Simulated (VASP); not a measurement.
Input of a VASP 6.6.1 run:

The input INCAR:

```
PREC = Accurate ; ENCUT = 520
EDIFF = 1E-6 ; ISMEAR = -1
SIGMA = 0.02 ; LREAL = F
LASPH = T ; NELM = 120
ALGO = Normal ; ISIF = 2
LWAVE = F ; LCHARG = T
GGA = PE ; IVDW = 12
LELF = T ; LVHAR = T
NBANDS = 117 ; GGA_COMPAT = F
```

Contents of KPOINTS:

```
Automatic mesh
0
Gamma
  1 1 1
```

The input POSCAR:

```
CF4
1.0
    6.5601730000      0.0000000000      0.0000000000
    0.0000000000      6.5601730000      0.0000000000
    0.0000000000      0.0000000000      6.5601730000
C F
6 24
Direct
    0.2094609395      0.6493273882      0.0515840055
    0.9132838418      0.0511724310      0.8819432049
    0.7271149709      0.4949259722      0.2538957433
    0.5570584800     -0.0203958036      0.5419826581
    0.1035186115      0.4381286896      0.5839785018
    0.4195621061      0.1207285235      0.0635349098
    0.1738063920      0.8088658638      0.1729375125
    0.2262592770      0.4779447127      0.1521606214
    0.0452122223      0.6474676811     -0.0649525554
    0.3561186572      0.6576350959     -0.0765376157
    1.0257808750      0.1699955169      0.9970773637
    0.7818543810      0.1743246710      0.7959088884
    1.0094550860     -0.0446024823      0.7324959266
    0.8501300194     -0.0782906183      1.0145311717
    0.5883686299      0.5236599706      0.4086934902
    0.8971562183      0.5993134632      0.2916386504
    0.7864731616      0.2932849484      0.2526152893
    0.6760492444      0.5877741334      0.0801808123
    0.5318304868      0.1774648321      0.5827590218
    0.3774748014     -0.0884427895      0.4603842002
    0.7444925614     -0.0534894430      0.4373665146
    0.6077888495     -0.1342495084      0.7130604635
    0.2020068678      0.3489389685      0.7423127408
   -0.0917506291      0.5075323471      0.6145722072
    0.2308323271      0.5644515777      0.5188887549
    0.0762937197      0.2832547251      0.4600945737
    0.5075475906      0.2856479547     -0.0073778542
    0.2865320777      0.1685626278      0.2084853555
    0.3270797889      0.0469652249     -0.0916591681
    0.5382327570     -0.0257005417      0.1352250924
```

Potentials or basis: VASP PAW PBE potentials, release 64 (C, F).

Run with:

```console
$ cat potpaw_PBE.64/C/POTCAR potpaw_PBE.64/F/POTCAR > POTCAR
$ mpirun -np 1 vasp_gam > vasp.out
```

Task: Estimate the largest force.

Result: 4.162 eV/Å.

Task: Predict the dispersion energy per atom.

Result: -0.061 eV.

Forces on the atoms (eV/Å):
```
C   -2.406 -0.028 -0.276
C    1.286  0.845  0.186
C    1.501  0.581  0.948
C    1.614 -1.237  0.760
C   -1.821 -3.240  1.414
C   -0.904 -0.130  0.779
F    1.443  0.010  0.769
F   -0.125  0.558  0.821
F   -1.654 -1.340 -0.876
F    2.935  1.281 -1.103
F    0.739  1.655  0.158
F   -0.603  0.572 -0.073
F    0.894 -0.221 -0.758
F   -2.056 -1.793  0.550
F    0.580 -0.231 -1.722
F    0.482  0.472  0.819
F   -1.840  1.592 -0.678
F   -1.513 -1.491 -0.139
F   -0.450 -0.822 -1.021
F    2.218  0.024  1.043
F   -2.518  0.750 -0.282
F   -1.733  0.282 -0.692
F   -0.864  0.495  0.998
F    1.595  0.253  1.919
F    1.332  3.655 -1.480
F   -0.079 -1.236 -1.213
F    1.139  0.905  0.583
F    1.142 -0.559  0.932
F   -1.054 -1.913 -2.577
F    0.719  0.312  0.213
```

Caveat: the k points lie up to 0.96 Å⁻¹ apart, too coarse for converged energies, forces and pressures; the atoms stand as in a frame of molecular dynamics.

Run time: the PBE+D3(BJ) single point behind this (30 atoms in its input) took 52 s on one MPI rank of Intel Xeon 8259CL. The host was shared, so the time is rough.
